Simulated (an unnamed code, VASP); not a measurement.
C: VASP beside the unnamed code

```
C
1.0
     1.23243    0.71154    6.93274
    -1.23243    0.71154    6.93274
     0.00000   -1.42309    6.93274
C
4
Direct
  0.91883 0.91883 0.91883
  0.25214 0.25214 0.25214
  0.74786 0.74786 0.74786
  0.08117 0.08117 0.08117
```

Alike in both runs: functional PBE; dispersion D3(BJ); k mesh 18 × 18 × 18; occupations gaussian, width 0.01 eV; no spin polarisation.

The unnamed code relaxed the structure, and its values are those at the end. VASP's run is a single point on that final structure, the one shown.

```csv
,VASP,unnamed code
version,VASP 6.6.1,unnamed code
potentials or method,"VASP PAW PBE potentials, release 64 (C)","scalar-relativistic, plane waves, PAW"
plane-wave cutoff (eV),520,420
valence electrons in the cell,16,16
```

|  | VASP | unnamed code | unnamed code less VASP |
| --- | --- | --- | --- |
| gap on the k mesh at the Fermi level (eV) | 0.25 | 0.25 | 0.000 |
| least direct gap on the mesh (eV) | 0.25 | 0.25 | 0.000 |
| pressure (GPa) | 0.4 | 0.0 | -0.43 |

Cost of the runs:

|  | VASP | unnamed code |
| --- | --- | --- |
| wall time | not given | 73 s |
| run on | 1 core | 1 thread |
| processor | Intel Xeon Platinum 8559C (Emerald Rapids) | Arm Neoverse N1 |
| launch command | `mpirun -np 1 vasp_std > vasp.out` | `dft run input.yaml --threads 1 --pin off --max-ram 2560MiB --backend cpu --events-out ev --progress --plain --runs-dir out` |

Each run was timed once on a host shared with other jobs, which can slow it. The unnamed code's time covers its whole relaxation, of 2 steps. The unnamed code was a development build. These times show the scale of the cost.
